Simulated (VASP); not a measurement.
# MnNi2S4 (C2/m) in VASP: single point with r2SCAN

Aim: the single point of MnNi2S4 with r2SCAN.

Everything below comes from runs of VASP 6.6.1. Logs are shortened: lines on timing, memory, paths and dates and some standing lists are left out, and cuts for length are marked.

## Step 1: The cell of the first run

It takes space group C2/m (No. 12, monoclinic). The conventional cell has a = 12.599 Å, b = 3.439 Å, c = 5.974 Å, α = 90.00°, β = 117.25°, γ = 90.00°. Mn (site symmetry 2/m) has 6 S at 2.37 to 2.42 Å and 2 Ni at 2.89 Å within 3.1 Å. Ni (site symmetry m) has 6 S at 2.41 to 2.46 Å and 1 Mn at 2.89 Å within 3.2 Å. Within 3.6 Å of S (site symmetry m) lie 2 Mn at 2.42 Å and 3 Ni at 2.45 to 2.46 Å and 12 S at 3.32 to 3.58 Å. S (site symmetry m) has 1 Mn at 2.37 Å and 3 Ni at 2.41 to 2.43 Å within 3.1 Å.

## Step 2: Single point, r2SCAN

POSCAR reads:

```
MnNi2S4
1.0
    0.0000000000      3.4394053500      0.0000000000
    5.9737044400      0.0000000000      0.0000000000
   -2.8842027900      1.7197031800     -5.6006595500
Mn Ni S
1 2 4
Direct
    0.5000000000      0.5000000000      0.0000000000
    0.2420000000      0.7673000000      0.5160000000
    0.7580000000      0.2327000000      0.4840000000
    0.8700000000      0.4780000000      0.2600000000
    0.1300000000      0.5220000000      0.7400000000
    0.3810000000      0.9420000000      0.2380000000
    0.6190000000      0.0580000000      0.7620000000
```

INCAR.step1 reads:

```
SYSTEM = MnNi2S4
ALGO = Normal
EDIFF = 1E-4
ENCUT = 520
GGA = PE
ISMEAR = -1
LASPH = .True.
LCHARG = .False.
LREAL = .False.
LWAVE = .True.
NBANDS = 38
NELM = 100
PREC = Accurate
SIGMA = 0.1
```

INCAR.step2 reads:

```
SYSTEM = MnNi2S4
ALGO = Normal
EDIFF = 1E-6
ENCUT = 520
ISIF = 2
ISMEAR = -1
ISTART = 1
LASPH = .True.
LCHARG = .True.
LELF = .True.
LMIXTAU = .True.
LREAL = .False.
LVHAR = .True.
LWAVE = .False.
METAGGA = R2SCAN
NBANDS = 38
NELM = 100
PREC = Accurate
SIGMA = 0.1
```

KPOINTS reads:

```
k-points
0
Gamma
  7 4 7
  0 0 0
```

Potentials or basis: VASP PAW PBE potentials, release 64 (Mn_pv, Ni, S).

Started as:

```console
cat potpaw_PBE.64/Mn_pv/POTCAR potpaw_PBE.64/Ni/POTCAR potpaw_PBE.64/S/POTCAR > POTCAR
cp INCAR.step1 INCAR
mpirun -np 1 vasp_std > vasp.out
cp INCAR.step2 INCAR
mpirun -np 1 vasp_std > vasp.out
```

OUTCAR:

```text
SYSTEM = MnNi2S4
   EDIFF = 1E-6
   ENCUT = 520
   ISIF = 2
   ISMEAR = -1
   ISTART = 1
   LASPH = .True.
   LREAL = .False.
   METAGGA = R2SCAN
   NELM = 100
   PREC = Accurate

 ion  position               nearest neighbor table
   1  0.500  0.500  0.000-   6 2.37   7 2.37   5 2.42   4 2.42   5 2.42   4 2.42   3 2.89   2 2.89

   2  0.242  0.767  0.516-   6 2.41   7 2.43   7 2.43   4 2.45   4 2.45   5 2.46   1 2.89
   3  0.758  0.233  0.484-   7 2.41   6 2.43   6 2.43   5 2.45   5 2.45   4 2.46   1 2.89
   4  0.870  0.478  0.260-   1 2.42   1 2.42   2 2.45   2 2.45   3 2.46
   5  0.130  0.522  0.740-   1 2.42   1 2.42   3 2.45   3 2.45   2 2.46
   6  0.381  0.942  0.238-   1 2.37   2 2.41   3 2.43   3 2.43
   7  0.619  0.058  0.762-   1 2.37   3 2.41   2 2.43   2 2.43

  LATTYP: Found a base centered monoclinic cell.
 ALAT       =    12.5993671474
 B/A-ratio  =     0.2729823895
 C/A-ratio  =     0.4741273407
 COS(beta)  =    -0.4578329620

  Lattice vectors:

 A1 = (  -2.8842027900,  -1.7197021700,  -5.6006595500)
 A2 = (  -2.8842027900,   1.7197031800,  -5.6006595500)
 A3 = (   5.9737044400,   0.0000000000,   0.0000000000)

Analysis of symmetry for initial positions (statically):
=====================================================================
 Subroutine PRICEL returns:
 Original cell was already a primitive cell.

 Routine SETGRP: Setting up the symmetry group for a
 base centered monoclinic supercell.

 Subroutine GETGRP returns: Found  4 space group operations
 (whereof  4 operations were pure point group operations)
 out of a pool of  4 trial point group operations.

The static configuration has the point symmetry C_2h.

Analysis of symmetry for dynamics (positions and initial velocities):
=====================================================================
 Subroutine PRICEL returns:
 Original cell was already a primitive cell.

 Routine SETGRP: Setting up the symmetry group for a
 base centered monoclinic supercell.

 Subroutine GETGRP returns: Found  4 space group operations
 (whereof  4 operations were pure point group operations)
 out of a pool of  4 trial point group operations.

The dynamic configuration has the point symmetry C_2h.

 Subroutine INISYM returns: Found  4 space group operations
 (whereof  4 operations are pure point group operations),
 and found     1 'primitive' translations

----------------------------------------------------------------------------------------

                                     Primitive cell

  volume of cell :     115.0711

  direct lattice vectors                    reciprocal lattice vectors
     0.000000000  3.439405350  0.000000000     0.000000000  0.290747934  0.089275226
     5.973704440  0.000000000  0.000000000     0.167400314  0.000000000 -0.086207071
    -2.884202790  1.719703180 -5.600659550     0.000000000  0.000000000 -0.178550399

  length of vectors
     3.439405350  5.973704440  6.530190821     0.304145405  0.188293718  0.178550399

  position of ions in fractional coordinates (direct lattice)
     0.500000000  0.500000000  0.000000000
     0.242000000  0.767300000  0.516000000
     0.758000000  0.232700000  0.484000000
     0.870000000  0.478000000  0.260000000
     0.130000000  0.522000000  0.740000000
     0.381000000  0.942000000  0.238000000
     0.619000000  0.058000000  0.762000000

  ion indices of the primitive-cell ions
   primitive index   ion index
                 1           1
                 2           2
                 3           3
                 4           4
                 5           5
                 6           6
                 7           7

----------------------------------------------------------------------------------------

 KPOINTS: k-points

Automatic generation of k-mesh.
 Grid dimensions read from file:
 generate k-points for:    7    4    7

 Generating k-lattice:

  Cartesian coordinates                     Fractional coordinates (reciprocal lattice)
     0.000000000  0.041535419  0.012753604     0.142857143  0.000000000  0.000000000
     0.041850079  0.000000000 -0.021551768     0.000000000  0.250000000  0.000000000
     0.000000000  0.000000000 -0.025507200     0.000000000  0.000000000  0.142857143

  Length of vectors
     0.043449344  0.047073429  0.025507200

  Shift w.r.t. Gamma in fractional coordinates (k-lattice)
     0.000000000  0.000000000  0.000000000

 Subroutine IBZKPT returns following result:
 ===========================================

 Found     60 irreducible k-points:

 Following reciprocal coordinates:
            Coordinates               Weight
  0.000000  0.000000  0.000000      1.000000
  0.142857  0.000000 -0.000000      4.000000
  0.285714  0.000000 -0.000000      4.000000
  0.428571  0.000000 -0.000000      4.000000
  0.000000  0.250000  0.000000      2.000000
  0.142857  0.250000  0.000000      4.000000
[... 16 lines left out ...]
  0.285714  0.250000  0.142857      4.000000
  0.428571  0.250000  0.142857      4.000000
 [... further k-points ...]
   k-points           NKPTS =     60   k-points in BZ     NKDIM =     60   number of bands    NBANDS=     38
   number of dos      NEDOS =    301   number of ions     NIONS =      7
   total plane-waves  NPLWV =  67200
   dimension x,y,z NGX =    28 NGY =   48 NGZ =   50
   dimension x,y,z NGXF=    56 NGYF=   96 NGZF=  100
   ions per type =               1   2   4
   NGX,Y,Z   is equivalent  to a cutoff of  13.53, 13.36, 12.73 a.u.
   NGXF,Y,Z  is equivalent  to a cutoff of  27.07, 26.72, 25.46 a.u.
 SYSTEM =  MnNi2S4
   PREC   = accura    normal or accurate (medium, high low for compatibility)
   ISTART =      1    job   : 0-new  1-cont  2-samecut
   ICHARG =      0    charge: 1-file 2-atom 10-const
   ISPIN  =      1    spin polarized calculation?
   LNONCOLLINEAR =      F non collinear calculations
   LSORBIT =      F    spin-orbit coupling
   LASPH  =      T    aspherical Exc in radial PAW
   ENCUT  =  520.0 eV  38.22 Ry    6.18 a.u.   6.40 11.11 12.14*2*pi/ulx,y,z
   NELM   =    100;   NELMIN=  2; NELMDL=  0     # of ELM steps
   EDIFF  = 0.1E-05   stopping-criterion for ELM
   LREAL  =      F    real-space projection
   EDIFFG = 0.1E-04   stopping-criterion for IOM
   NSW    =      0    number of steps for IOM
   IBRION =     -1    ionic relax: 0-MD 1-quasi-New 2-CG
   NFREE  =      0    steps in history (QN), initial steepest desc. (CG)
   ISIF   =      2    stress and relaxation
   ISYM   =      2    0-nonsym 1-usesym 2-fastsym
   POTIM  = 0.5000    time-step for ionic-motion
   TEBEG  =    0.0;   TEEND  =   0.0 temperature during run
   PSTRESS=    0.0 pullay stress
   NELECT =      57.0000    total number of electrons
   NUPDOWN=      -1.0000    fix difference up-down
   EMIN   =  10.00;   EMAX   =-10.00  energy-range for DOS
   EFERMI =   0.00;   METHOD = LEGACY
   ISMEAR =    -1;   SIGMA  =   0.10  broadening in eV -4-tet -1-fermi 0-gaus
   EFERMI_NEDOS =   21; number of points for ismear=-14 and -15
   IALGO  =     38    algorithm
   IMIX   =      4    mixing-type and parameters
     AMIX     =   0.40;   BMIX     =  1.00
     AMIX_MAG =   1.60;   BMIX_MAG =  1.00
  volume/ion in A,a.u.               =      16.44       110.93
  Fermi-wavevector in a.u.,A,eV,Ry     =   1.295322  2.447803 22.828654  1.677859
  Thomas-Fermi vector in A             =   2.426849
   LORBIT       =      0    0 simple, 1 ext, 2 COOP (PROOUT), +10 PAW based schemes
   METAGGA = R2SCAN    functional components
   LHFCALC =     F    Hartree Fock is set to
   AEXX    =    0.0000 exact exchange contribution
   IVDW    =     0    specifies the selected vdW correction
   LEPSILON=     F    determine dielectric tensor
   LRPA    =     F    only Hartree local field effects (RPA)
 non-spin polarized calculation
  energy-cutoff  :      520.00
  volume of cell :      115.07
 maximum number of plane-waves:      3131
 NGX is ok and might be reduce to    28
   NGX = 13   NGY = 23   NGZ = 25

 number of electron      57.0000024 magnetization

 Free energy of the ion-electron system (eV)
  ---------------------------------------------------
  ext. energy  EPLUGINS =         0.00000000
  ---------------------------------------------------
  free energy    TOTEN  =       -72.37624009 eV

  energy without entropy =      -72.09836995  energy(sigma->0) =      -72.23730502

 E-fermi :   5.9448     XC(G=0): -11.3843

 val. band max:        5.9388451349   @ k =   0.2857   0.2500   0.1429
 cond. band min:       5.9450880101   @ k =   0.1429   0.0000  -0.0000
 fundamental gap:      0.0062428751
 Fermi energy:         5.9447777900

 k-point     1 :       0.0000    0.0000    0.0000
  band No.  band energies     occupation
      1     -43.9292      2.00000
      2     -43.7968      2.00000
      3     -43.6797      2.00000
      4      -9.2878      2.00000
      5      -7.5150      2.00000
      6      -7.3213      2.00000
[... 30 lines left out ...]
     37      11.5796      0.00000
     38      11.9566      0.00000

 k-point     2 :       0.1429    0.0000   -0.0000
  band No.  band energies     occupation
      1     -43.9290      2.00000
      2     -43.7966      2.00000
      3     -43.6821      2.00000
      4      -9.0948      2.00000
      5      -7.4789      2.00000
      6      -7.2703      2.00000
[... 30 lines left out ...]
     37      12.5109      0.00000
     38      12.6694      0.00000

 k-point     3 :       0.2857    0.0000   -0.0000
  band No.  band energies     occupation
      1     -43.9284      2.00000
      2     -43.7961      2.00000
      3     -43.6876      2.00000
      4      -8.5645      2.00000
      5      -7.3853      2.00000
      6      -7.1664      2.00000
[... 30 lines left out ...]
     37      12.9608      0.00000
     38      13.1688      0.00000

 k-point     4 :       0.4286    0.0000   -0.0000
  band No.  band energies     occupation
      1     -43.9279      2.00000
      2     -43.7957      2.00000
      3     -43.6921      2.00000
      4      -7.8688      2.00000
      5      -7.3596      2.00000
      6      -7.2122      2.00000
[... 30 lines left out ...]
     37      12.8989      0.00000
     38      13.2325      0.00000
[... 703 lines left out ...]
      4      -8.9259      2.00000
      5      -7.9247      2.00000
      6      -7.5991      2.00000
[... 30 lines left out ...]
     37      12.6815      0.00000
     38      13.2230      0.00000

 k-point    23 :       0.2857    0.2500    0.1429
  band No.  band energies     occupation
      1     -43.9284      2.00000
      2     -43.7961      2.00000
      3     -43.6876      2.00000
      4      -8.4467      2.00000
      5      -7.4318      2.00000
      6      -7.2659      2.00000
[... 30 lines left out ...]
     37      12.8949      0.00000
     38      12.9985      0.00000

 k-point    24 :       0.4286    0.2500    0.1429
  band No.  band energies     occupation
      1     -43.9279      2.00000
      2     -43.7957      2.00000
      3     -43.6921      2.00000
      4      -7.8536      2.00000
      5      -7.3259      2.00000
      6      -7.2275      2.00000
[... 30 lines left out ...]
     37      12.2662      0.00000
     38      12.8629      0.00000

 [... further k-points ...]

------------------------ aborting loop because EDIFF is reached ----------------------------------------

  FORCE on cell =-STRESS in cart. coord.  units (eV):
  Direction    XX          YY          ZZ          XY          YZ          ZX
  --------------------------------------------------------------------------------------
  -------------------------------------------------------------------------------------
  Total       -9.4886414     -9.1729447    -13.4935675     -0.0000000      0.0000012      0.0269788
  in kB     -132.1138503   -127.7182881   -187.8759117     -0.0000000      0.0000169      0.3756364
  external PRESSURE =    -149.2360167 kB  Pullay stress =       0.0000000 kB

 VOLUME and BASIS-vectors are now :
 -----------------------------------------------------------------------------
  energy-cutoff  :      520.00
  volume of cell :      115.07
      direct lattice vectors                 reciprocal lattice vectors
     0.000000000  3.439405350  0.000000000     0.000000000  0.290747934  0.089275226
     5.973704440  0.000000000  0.000000000     0.167400314  0.000000000 -0.086207071
    -2.884202790  1.719703180 -5.600659550     0.000000000  0.000000000 -0.178550399

 POSITION                                       TOTAL-FORCE (eV/Angst)
 -----------------------------------------------------------------------------------
      2.98685      1.71970      0.00000         0.000000      0.000000      0.000000
      3.09537      1.71970     -2.88994         1.008588      0.000000     -0.294021
     -0.00587      3.43941     -2.71072        -1.008588     -0.000000      0.294021
      2.10554      3.43941     -1.45617        -0.171459      0.000000     -0.094608
      0.98396      1.71970     -4.14449         0.171459     -0.000000      0.094608
      4.94079      1.71970     -1.33296        -0.324129      0.000000     -0.888807
     -1.85129      3.43941     -4.26770         0.324129     -0.000000      0.888807
 -----------------------------------------------------------------------------------
    total drift:                               -0.000000      0.000000     -0.000000

  FREE ENERGIE OF THE ION-ELECTRON SYSTEM (eV)
  ---------------------------------------------------
  free  energy   TOTEN  =       -72.3762400918 eV

  energy  without entropy=      -72.0983699533  energy(sigma->0) =      -72.23730502
```

It took 24 min on 1 thread of AMD EPYC 9R14 (Zen 4), shared host; peak memory 0.39 GiB.

Results:

```
Free energy            : -72.3762 eV
Pressure               : -14.9 GPa
Largest force          : 1.051 eV/Å
Band gap on the k mesh : zero (an odd number of electrons rules out a gap without spin polarisation)
```

Forces in eV/Å, atoms in the order of the input:
```
Mn   0.000  0.000  0.000
Ni   1.009  0.000 -0.294
Ni  -1.009  0.000  0.294
S   -0.171  0.000 -0.095
S    0.171  0.000  0.095
S   -0.324  0.000 -0.889
S    0.324  0.000  0.889
```

Caveat: the cell stands under tension; the PAW data sets were made with another functional, which shifts forces and pressure a little; the run has no spin polarisation; semilocal functionals often make such compounds metallic where correlation or magnetic order opens a gap, which also shifts bond lengths. With open d or f shells a metallic result of r2SCAN can be an artefact of self-interaction; +U or a hybrid may open a gap.
